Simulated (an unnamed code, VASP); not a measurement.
## Two plane-wave programs on LiHF2

INCAR

```
SYSTEM = LiHF2
PREC = Accurate
ENCUT = 600
EDIFF = 1E-7
ISMEAR = -1
SIGMA = 0.1
LREAL = .FALSE.
LASPH = .TRUE.
NELM = 60
ALGO = Normal
ISIF = 3
LWAVE = .FALSE.
LCHARG = .FALSE.
GGA = PS
IBRION = 2
NSW = 100
EDIFFG = -0.002
```

KPOINTS

```
regular mesh
0
G
  14 14 14
  0 0 0
```

Contents of POSCAR:

```
LiHF2
1.0
    1.4669835874      0.8469633691      4.3666887241
   -1.4669835874      0.8469633691      4.3666887241
    0.0000000000     -1.6939267382      4.3666887241
Li H F
1 1 2
Direct
    0.0000000000      0.0000000000      0.0000000000
    0.5000000000      0.5000000000      0.5000000000
    0.4133018800      0.4133018800      0.4133018800
    0.5866981200      0.5866981200      0.5866981200
```

Input for the unnamed code:

```yaml
crystal:
  lattice:
    - [1.46698358741, 0.84696336909, 4.3666887241]
    - [-1.46698358741, 0.84696336909, 4.3666887241]
    - [0.0, -1.69392673818, 4.3666887241]
  atoms:
    - { symbol: Li, position: [0.0, 0.0, 0.0] }
    - { symbol: H, position: [0.5, 0.5, 0.5] }
    - { symbol: F, position: [0.41330188, 0.41330188, 0.41330188] }
    - { symbol: F, position: [0.58669812, 0.58669812, 0.58669812] }
kpoints:
  mp_grid: { grid: [14, 14, 14] }
scf:
  occupations: { method: fermi_dirac, width: 0.1 }
hamiltonian:
  xc: pbesol
  pseudopotentials: { kind: paw }
relax:
  f_tol: 0.002
  max_steps: 80
  cell: {}
output:
  forces: true
  stress: true
  write_density: true
  write_potential: true
  elf: true
  volumetric_format: npy
```

Alike in both runs: task relaxation of cell and atoms; functional PBEsol; k mesh 14 × 14 × 14; occupations fermi-dirac, width 0.1 eV; no spin polarisation.

|  | VASP | unnamed code |
| --- | --- | --- |
| version | VASP 6.6.1 | unnamed code |
| potentials or method | VASP PAW PBE potentials, release 64 (Li_sv, H, F) | PAW with the unnamed code's default frozen-core files, scalar-relativistic |
| plane-wave cutoff (eV) | 600 | 420 |
| valence electrons in the cell | 18 | 18 |

|  | VASP | unnamed code | unnamed code less VASP |
| --- | --- | --- | --- |
| gap on the k mesh at the Fermi level, each at its own relaxed structure (eV) | 8.13 | 8.12 | -0.012 |
| relaxed volume (Å³/atom) | 8.39 | 8.48 | +0.091 |
| relaxed length of the cell vector where the two differ most in proportion (Å) | 4.706 | 4.708 | +0.0016 |

VASP's potentials were made for PBE, not for PBEsol.

Noted on VASP's run: the cutoff is under 1.25 times that of the potentials, so the pressure is a little rough.

Time and hardware:

- unnamed code: 41 s of wall time on 2 threads of an Intel Xeon Platinum 8175M (Skylake/Cascade Lake), started by `dft run input.yaml --threads 2 --pin off --max-ram 6144MiB --backend cpu --events-out ev --progress --plain --runs-dir out`.

Each run was timed once on a shared host, so it is rough. The unnamed code's time covers its whole relaxation, of 10 steps. The unnamed code was a development build. These times show the scale of the cost.
